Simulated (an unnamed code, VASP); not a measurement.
Zn in VASP and in the unnamed code

```
Zn
1.0
     0.00000    2.77460    2.77460
     2.77460    0.00000    2.77460
     2.77460    2.77460    0.00000
Zn
2
Direct
  0.12500 0.12500 0.12500
  0.87500 0.87500 0.87500
```

Alike in both runs: functional LDA; k mesh 10 × 10 × 10; occupations fermi-dirac, width 0.1 eV; no spin polarisation.

The unnamed code relaxed the structure, and its values are those at the end. VASP's run is a single point on that final structure, the one shown.

|  | VASP | unnamed code |
| --- | --- | --- |
| version | VASP 6.6.1 | unnamed code |
| potentials or method | VASP PAW LDA potentials, release 64 (Zn), cutoff 520 eV | plane waves (420 eV) with PAW, scalar-relativistic |
| valence electrons in the cell | 24 | 24 |

VASP gave:

```
pressure (GPa) : 0.4
```

Question: What did the unnamed code give for the same quantities?

Answer: Pressure (GPa): 0.0.

LDA's correlation is that of Perdew and Zunger in VASP and of Perdew and Wang (1992) in the unnamed code.

Run times:

|  | VASP | unnamed code |
| --- | --- | --- |
| wall time | not given | 10 s |
| run on | 1 core | 2 threads |
| processor | Intel Xeon Platinum 8259CL (Skylake/Cascade Lake) | AMD EPYC 9R45 (Zen 5) |
| launch command | `mpirun -np 1 vasp_std > vasp.out` | `dft run input.yaml --threads 2 --pin off --max-ram 5120MiB --backend cpu --events-out ev --progress --plain --runs-dir out` |

Each run was timed once on a shared host, so it is rough. The unnamed code's time covers its whole relaxation, of 5 steps. The unnamed code was a development build.
